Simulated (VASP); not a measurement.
# InSb in VASP: single point with PBE+D3(BJ)

Aim: the single point of InSb with PBE+D3(BJ).

All numbers are computed with VASP 6.6.1; they aren't measurements. Logs are shortened: lines on timing, memory, paths and dates and some standing lists are left out, and cuts for length are marked.

**1. The cell of the first run**

The cell holds a slab with vacuum, 4 atoms: a = 4.645 Å, b = 4.645 Å, c = 19.049 Å, α = 90.00°, β = 90.00°, γ = 120.00°.

**2. Single point, PBE+D3(BJ) (layers slid over each other)**

The input, INCAR:

```
SYSTEM = InSb
ALGO = Normal
DIPOL = 0.5 0.5 0.392
EDIFF = 1E-6
ENCUT = 400
GGA = PE
GGA_COMPAT = .FALSE.
IDIPOL = 3
ISIF = 2
ISMEAR = 0
IVDW = 12
LASPH = .TRUE.
LCHARG = .FALSE.
LDIPOL = .TRUE.
LREAL = .FALSE.
LWAVE = .FALSE.
NBANDS = 26
NELM = 120
NELMDL = -8
PREC = Accurate
SIGMA = 0.05
```

The input, KPOINTS:

```
k-points
0
G
  6 6 1
  0 0 0
```

The input, POSCAR:

```
InSb
1.0
    4.6453220799      0.0000000000      0.0000000000
   -2.3226610400      4.0229669299      0.0000000000
    0.0000000000      0.0000000000     19.0491156800
In Sb
2 2
Direct
    0.3333333333      0.6666666667      0.2768925303
    1.1111111111      1.2222222222      0.5485354730
    0.6666666667      0.3333333333      0.2362314385
    0.7777777778      1.5555555556      0.5078743813
```

Potentials or basis: VASP PAW PBE potentials, release 64 (In_d, Sb).

Run with:

```
$ cat potpaw_PBE.64/In_d/POTCAR potpaw_PBE.64/Sb/POTCAR > POTCAR
$ mpirun -np 1 vasp_std > vasp.out
```

OUTCAR:

```text
SYSTEM = InSb
   EDIFF = 1E-6
   ENCUT = 400
   GGA = PE
   ISIF = 2
   ISMEAR = 0
   IVDW = 12
   LASPH = .TRUE.
   LREAL = .FALSE.
   NELM = 120
   NELMDL = -8
   PREC = Accurate
 IVDW          = 12

 ion  position               nearest neighbor table
   1  0.333  0.667  0.277-   3 2.79   3 2.79   3 2.79
   2  0.111  0.222  0.549-   4 2.79   4 2.79   4 2.79
   3  0.667  0.333  0.236-   1 2.79   1 2.79   1 2.79
   4  0.778  0.556  0.508-   2 2.79   2 2.79   2 2.79

  LATTYP: Found a hexagonal cell.
 ALAT       =     4.6453220799
 C/A-ratio  =     4.1007093485

  Lattice vectors:

 A1 = (   4.6453220799,   0.0000000000,   0.0000000000)
 A2 = (  -2.3226610400,   4.0229669299,   0.0000000000)
 A3 = (   0.0000000000,   0.0000000000,  19.0491156800)

Analysis of symmetry for initial positions (statically):
=====================================================================
 Subroutine PRICEL returns:
 Original cell was already a primitive cell.

 Routine SETGRP: Setting up the symmetry group for a
 hexagonal supercell.

 Subroutine GETGRP returns: Found  2 space group operations
 (whereof  2 operations were pure point group operations)
 out of a pool of 24 trial point group operations.

The static configuration has the point symmetry C_1h.

Analysis of symmetry for dynamics (positions and initial velocities):
=====================================================================
 Subroutine PRICEL returns:
 Original cell was already a primitive cell.

 Routine SETGRP: Setting up the symmetry group for a
 hexagonal supercell.

 Subroutine GETGRP returns: Found  2 space group operations
 (whereof  2 operations were pure point group operations)
 out of a pool of 24 trial point group operations.

The dynamic configuration has the point symmetry C_1h.

 Subroutine INISYM returns: Found  2 space group operations
 (whereof  2 operations are pure point group operations),
 and found     1 'primitive' translations

----------------------------------------------------------------------------------------

                                     Primitive cell

  volume of cell :     355.9894

  direct lattice vectors                    reciprocal lattice vectors
     4.645322080  0.000000000  0.000000000     0.215270326  0.124286381  0.000000000
    -2.322661040  4.022966930  0.000000000     0.000000000  0.248572762  0.000000000
     0.000000000  0.000000000 19.049115680     0.000000000  0.000000000  0.052495875

  length of vectors
     4.645322080  4.645322080 19.049115680     0.248572762  0.248572762  0.052495875

  position of ions in fractional coordinates (direct lattice)
     0.333333333  0.666666667  0.276892530
     0.111111111  0.222222222  0.548535473
     0.666666667  0.333333333  0.236231438
     0.777777778  0.555555556  0.507874381

  ion indices of the primitive-cell ions
   primitive index   ion index
                 1           1
                 2           2
                 3           3
                 4           4

----------------------------------------------------------------------------------------

 KPOINTS: k-points

Automatic generation of k-mesh.
 Grid dimensions read from file:
 generate k-points for:    6    6    1

 Generating k-lattice:

  Cartesian coordinates                     Fractional coordinates (reciprocal lattice)
     0.035878388  0.020714397  0.000000000     0.166666667  0.000000000  0.000000000
     0.000000000  0.041428794  0.000000000     0.000000000  0.166666667  0.000000000
     0.000000000  0.000000000  0.052495875     0.000000000  0.000000000  1.000000000

  Length of vectors
     0.041428794  0.041428794  0.052495875

  Shift w.r.t. Gamma in fractional coordinates (k-lattice)
     0.000000000  0.000000000  0.000000000

 Subroutine IBZKPT returns following result:
 ===========================================

 Found     13 irreducible k-points:

 Following reciprocal coordinates:
            Coordinates               Weight
  0.000000  0.000000  0.000000      1.000000
  0.166667 -0.000000  0.000000      4.000000
  0.000000  0.166667  0.000000      2.000000
  0.333333  0.000000  0.000000      4.000000
  0.000000  0.333333  0.000000      2.000000
  0.500000  0.000000  0.000000      2.000000
  0.000000  0.500000  0.000000      1.000000
  0.166667  0.166667  0.000000      4.000000
 -0.333333  0.166667  0.000000      2.000000
  0.333333  0.166667  0.000000      4.000000
 -0.166667  0.500000  0.000000      4.000000
  0.500000  0.333333  0.000000      4.000000
  0.333333  0.333333  0.000000      2.000000
   k-points           NKPTS =     13   k-points in BZ     NKDIM =     13   number of bands    NBANDS=     26
   number of dos      NEDOS =    301   number of ions     NIONS =      4
   total plane-waves  NPLWV = 113400
   dimension x,y,z NGX =    30 NGY =   30 NGZ =  126
   dimension x,y,z NGXF=    60 NGYF=   60 NGZF=  252
   ions per type =               2   2
   NGX,Y,Z   is equivalent  to a cutoff of  10.74, 10.74, 11.00 a.u.
   NGXF,Y,Z  is equivalent  to a cutoff of  21.47, 21.47, 21.99 a.u.
 SYSTEM =  InSb
   PREC   = accura    normal or accurate (medium, high low for compatibility)
   ISTART =      0    job   : 0-new  1-cont  2-samecut
   ICHARG =      2    charge: 1-file 2-atom 10-const
   ISPIN  =      1    spin polarized calculation?
   LNONCOLLINEAR =      F non collinear calculations
   LSORBIT =      F    spin-orbit coupling
   LASPH  =      T    aspherical Exc in radial PAW
   ENCUT  =  400.0 eV  29.40 Ry    5.42 a.u.   7.58  7.58 31.06*2*pi/ulx,y,z
   NELM   =    120;   NELMIN=  2; NELMDL= -8     # of ELM steps
   EDIFF  = 0.1E-05   stopping-criterion for ELM
   LREAL  =      F    real-space projection
[... 7 lines left out ...]
   TEBEG  =    0.0;   TEEND  =   0.0 temperature during run
   PSTRESS=    0.0 pullay stress
   NELECT =      36.0000    total number of electrons
   NUPDOWN=      -1.0000    fix difference up-down
   EMIN   =  10.00;   EMAX   =-10.00  energy-range for DOS
   EFERMI =   0.00;   METHOD = LEGACY
   ISMEAR =     0;   SIGMA  =   0.05  broadening in eV -4-tet -1-fermi 0-gaus
   EFERMI_NEDOS =   21; number of points for ismear=-14 and -15
   IALGO  =     38    algorithm
   IMIX   =      4    mixing-type and parameters
     AMIX     =   0.40;   BMIX     =  1.00
     AMIX_MAG =   1.60;   BMIX_MAG =  1.00
  volume/ion in A,a.u.               =      89.00       600.58
  Fermi-wavevector in a.u.,A,eV,Ry     =   0.762717  1.441326  7.915011  0.581737
  Thomas-Fermi vector in A             =   1.862240
   LORBIT       =      0    0 simple, 1 ext, 2 COOP (PROOUT), +10 PAW based schemes
   GGA     = PE    functional components
   LHFCALC =     F    Hartree Fock is set to
   AEXX    =    0.0000 exact exchange contribution
   IVDW    =    12    specifies the selected vdW correction
   LEPSILON=     F    determine dielectric tensor
   LRPA    =     F    only Hartree local field effects (RPA)
 non-spin polarized calculation
 Gauss-broadening in eV      SIGMA  =   0.05
  energy-cutoff  :      400.00
  volume of cell :      355.99
 maximum number of plane-waves:      6493
   NGX = 15   NGY = 15   NGZ = 63

 number of electron      36.0000007 magnetization

 dipolmoment           0.000000      0.000000     -0.127447 electrons x Angstroem

 Free energy of the ion-electron system (eV)
  ---------------------------------------------------
  ext. energy  EPLUGINS =         0.00000000
  ---------------------------------------------------
  free energy    TOTEN  =       -12.38365418 eV

  energy without entropy =      -12.38357662  energy(sigma->0) =      -12.38361540

 E-fermi :  -0.8152     XC(G=0):  -4.2367

 val. band max:       -0.9114958378   @ k =   0.0000   0.0000   0.0000
 cond. band min:      -0.7278486932   @ k =   0.0000   0.0000   0.0000
 fundamental gap:      0.1836471446
 Fermi energy:        -0.8152470111

 k-point     1 :       0.0000    0.0000    0.0000
  band No.  band energies     occupation
      1     -15.6922      2.00000
      2     -15.6284      2.00000
      3     -15.6283      2.00000
      4     -15.5538      2.00000
      5     -15.5532      2.00000
      6     -15.1411      2.00000
[... 18 lines left out ...]
     25       3.2013      0.00000
     26       3.2100      0.00000

 k-point     2 :       0.1667   -0.0000    0.0000
  band No.  band energies     occupation
      1     -15.6875      2.00000
      2     -15.6343      2.00000
      3     -15.6274      2.00000
      4     -15.5564      2.00000
      5     -15.5476      2.00000
      6     -15.1363      2.00000
[... 18 lines left out ...]
     25       3.3790      0.00000
     26       3.4868      0.00000

 k-point     3 :       0.0000    0.1667    0.0000
  band No.  band energies     occupation
      1     -15.6876      2.00000
      2     -15.6342      2.00000
      3     -15.6275      2.00000
      4     -15.5559      2.00000
      5     -15.5480      2.00000
      6     -15.1364      2.00000
[... 18 lines left out ...]
     25       3.3677      0.00000
     26       3.4966      0.00000

 k-point     4 :       0.3333    0.0000    0.0000
  band No.  band energies     occupation
      1     -15.6802      2.00000
      2     -15.6442      2.00000
      3     -15.6264      2.00000
      4     -15.5617      2.00000
      5     -15.5351      2.00000
      6     -15.1288      2.00000
[... 18 lines left out ...]
     25       4.5240      0.00000
     26       4.5980      0.00000
[... 177 lines left out ...]
      1     -15.6755      2.00000
      2     -15.6481      2.00000
      3     -15.6277      2.00000
      4     -15.5622      2.00000
      5     -15.5314      2.00000
      6     -15.1238      2.00000
[... 18 lines left out ...]
     25       4.2086      0.00000
     26       4.7566      0.00000

 k-point    12 :       0.5000    0.3333    0.0000
  band No.  band energies     occupation
      1     -15.6751      2.00000
      2     -15.6484      2.00000
      3     -15.6276      2.00000
      4     -15.5626      2.00000
      5     -15.5312      2.00000
      6     -15.1235      2.00000
[... 18 lines left out ...]
     25       4.2979      0.00000
     26       4.8043      0.00000

 k-point    13 :       0.3333    0.3333    0.0000
  band No.  band energies     occupation
      1     -15.6699      2.00000
      2     -15.6516      2.00000
      3     -15.6291      2.00000
      4     -15.5619      2.00000
      5     -15.5311      2.00000
      6     -15.1181      2.00000
[... 18 lines left out ...]
     25       4.3144      0.00000
     26       4.8773      0.00000

------------------------ aborting loop because EDIFF is reached ----------------------------------------

 vacuum level on the upper side and lower side of the slab       (xc-potential included)        -0.614         0.514

 Edisp (eV)   -0.71469

 E8    (eV) :    -0.3513

  FORCE on cell =-STRESS in cart. coord.  units (eV):
  Direction    XX          YY          ZZ          XY          YZ          ZX
  --------------------------------------------------------------------------------------
  -------------------------------------------------------------------------------------
  Total      -0.14876    -0.12722    -0.55945     0.00000     0.04700    -0.00000
  in kB      -0.66950    -0.57259    -2.51789     0.00000     0.21152    -0.00000
  external pressure =       -1.25 kB  Pullay stress =        0.00 kB

 VOLUME and BASIS-vectors are now :
 -----------------------------------------------------------------------------
  energy-cutoff  :      400.00
  volume of cell :      355.99
      direct lattice vectors                 reciprocal lattice vectors
     4.645322080  0.000000000  0.000000000     0.215270326  0.124286381  0.000000000
    -2.322661040  4.022966930  0.000000000     0.000000000  0.248572762  0.000000000
     0.000000000  0.000000000 19.049115680     0.000000000  0.000000000  0.052495875

 POSITION                                       TOTAL-FORCE (eV/Angst)
 -----------------------------------------------------------------------------------
     -0.00000      2.68198      5.27456        -0.000000      0.005789      0.105000
     -0.00000      0.89399     10.44912         0.000000     -0.011418      0.006763
      2.32266      1.34099      4.50000         0.000000     -0.016181      0.011140
      2.32266      2.23498      9.67456        -0.000000      0.021809     -0.122903
 -----------------------------------------------------------------------------------
    total drift:                               -0.000001     -0.000056     -0.000189

  FREE ENERGIE OF THE ION-ELECTRON SYSTEM (eV)
  ---------------------------------------------------
  free  energy   TOTEN  =       -13.0983448718 eV

  energy  without entropy=      -13.0982673158  energy(sigma->0) =      -13.09830609

 vacuum level on the upper side and lower side of the slab         2.909         4.159
```

It took 4.5 min on 1 thread of Intel Xeon 8481C, shared host; peak memory 0.36 GiB.

Results:

* Free energy: -13.0983 eV
* Largest force: 0.125 eV/Å
* Band gap on the k mesh: 0.18 eV
* Dispersion energy per atom: -0.179 eV

Forces in eV/Å, atoms in the order of the input:
```
In   0.000  0.006  0.105
In   0.000 -0.011  0.007
Sb   0.000 -0.016  0.011
Sb   0.000  0.022 -0.123
```

Levels at points of the mesh, in eV from the valence-band top:
| k point | band 14 | band 15 | band 16 | band 17 | band 18 | band 19 | band 20 | band 21 | band 22 | band 23 |
| --- | --- | --- | --- | --- | --- | --- | --- | --- | --- | --- |
| (0.00, 0.00, 0.00) | -2.25 | -0.57 | -0.56 | 0.00 | 0.00 | 0.18 | 0.74 | 2.22 | 3.36 | 3.55 |
| (0.50, 0.00, 0.00) | -4.98 | -1.72 | -1.18 | -1.12 | -0.53 | 0.70 | 1.30 | 1.76 | 2.35 | 4.71 |
| (0.00, 0.50, 0.00) | -4.98 | -1.73 | -1.17 | -1.16 | -0.46 | 0.63 | 1.34 | 1.78 | 2.38 | 4.60 |

Caveat: the cell differs from its parent crystal (layers slid over each other); semilocal functionals underestimate gaps, and a narrow one can read as zero; spin-orbit coupling is left out, which moves the levels of the heavy elements.
